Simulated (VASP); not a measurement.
Crystal: Sr2SeS.

```xyz
4
Lattice="2.1782 1.2576 7.1222 -2.1782 1.2576 7.1222 0.0000 -2.5151 7.1222" Properties=species:S:1:pos:R:3 pbc="T T T"
Sr    0.0000    0.0000    5.2814
Sr    0.0000    0.0000   16.0851
Se    0.0000    0.0000    0.0000
S     0.0000    0.0000   10.6833
```

| Quantity | Value |
| --- | --- |
| Program | VASP 6.6.1 |
| Task | relaxation of cell and atoms |
| Functional | LDA |
| Potentials or basis | VASP PAW LDA potentials, release 64 (Sr_sv, Se, S) |
| Cutoff | 600 eV |
| k mesh | 6 × 6 × 6 |
| Occupations | gaussian, width 0.01 eV |
| Spin | no spin polarisation |

At the start: pressure -3.2 GPa; volume 29.26 Å³/atom.

Where does the relaxation end?

Over 12 steps the energy falls by 20.9 meV/atom and the volume is 27.31 Å³/atom (-6.7 %); space group R-3m (No. 166, to 0.1 Å) before and after.

The path:
| step | energy change (eV) | largest force (eV/Å) | pressure (GPa) | volume (Å³) |
| --- | --- | --- | --- | --- |
| 1 | 0.0000 | 0.0102 | -3.21 | 117.05 |
| 2 | -0.0784 | 0.0184 | 0.93 | 107.41 |
| 3 | -0.0836 | 0.0124 | 0.00 | 109.20 |
| 4 | -0.0835 | 0.0129 | 0.08 | 109.04 |
| 5 | -0.0836 | 0.0063 | -0.01 | 109.24 |
| 6 | -0.0836 | 0.0065 | -0.02 | 109.24 |
| 7 | -0.0836 | 0.0074 | -0.01 | 109.21 |
| 8 | -0.0836 | 0.0079 | 0.00 | 109.19 |
| 9 | -0.0836 | 0.0075 | 0.02 | 109.20 |
| 10 | -0.0836 | 0.0074 | 0.01 | 109.20 |
| 11 | -0.0836 | 0.0061 | 0.02 | 109.21 |
| 12 | -0.0836 | 0.0017 | 0.01 | 109.22 |

Final structure:
```yaml
crystal:
  lattice:
    - [2.12862, 1.22896, 6.95866]
    - [-2.12862, 1.22896, 6.95866]
    - [0.00000, -2.45792, 6.95866]
  atoms:
    - { symbol: Sr, position: [0.24713, 0.24713, 0.24713] }
    - { symbol: Sr, position: [0.75287, 0.75287, 0.75287] }
    - { symbol: Se, position: [0.00000, 0.00000, 0.00000] }
    - { symbol: S, position: [0.50000, 0.50000, 0.50000] }
```

The LDA cell relaxation behind this (4 atoms in its input) took 13 min on one MPI rank of Intel Xeon Platinum 8259CL (Skylake/Cascade Lake). Command: `mpirun -np 1 vasp_std > vasp.out`. The host was shared with other jobs.
